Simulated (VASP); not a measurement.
**Y: single point with LDA**

Y:

```
Y
1.0
     0.00000    2.48500    2.11225
     2.48500    0.00000    2.11225
     2.48500    2.48500    0.00000
Y
1
Direct
  0.00000 0.00000 0.00000
```

This cell differs from its parent crystal: strain -0.1500 x Voigt [0, 0, 1, 0, 0, 0].

| Property | Result |
| --- | --- |
| Program | VASP 6.6.1 |
| Task | single point |
| Functional | LDA |
| Potentials or basis | VASP PAW LDA potentials, release 64 (Y_sv) |
| Cutoff | 520 eV |
| k mesh | 16 × 16 × 16 |
| Occupations | gaussian, width 0.15 eV |
| Spin | no spin polarisation |

```yaml
Pressure: 6.5 GPa
Band_gap_on_the_k_mesh: zero (an odd number of electrons rules out a gap without spin polarisation)
```

Stress tensor (GPa, compression positive):
```
4.91 0.00 0.00
0.00 4.91 0.00
0.00 0.00 9.68
```

Levels at points of the mesh, in eV from the Fermi level:
```csv
k point,band 2,band 3,band 4,band 5,band 6,band 7,band 8,band 9,band 10,band 11
"(0.00, 0.00, 0.00)",-21.58,-21.58,-21.57,-5.00,1.64,1.64,3.06,3.27,5.18,9.99
"(0.50, 0.00, 0.00)",-22.75,-21.85,-21.61,-2.31,0.80,1.58,2.87,5.80,7.08,9.34
"(0.50, 0.50, 0.00)",-22.58,-22.18,-22.18,-2.26,-1.72,5.01,6.49,6.99,6.99,8.33
"(0.50, 0.00, 0.50)",-22.70,-22.00,-21.76,-2.35,-1.00,2.59,5.96,6.16,7.63,9.10
```

Wall time 86 s on 1 thread of Intel Xeon 8481C, with other jobs on the host, peak memory 0.24 GiB.

Caveat: the cell differs from its parent crystal (strain -0.1500 x Voigt [0, 0, 1, 0, 0, 0]); the cell stands under pressure.
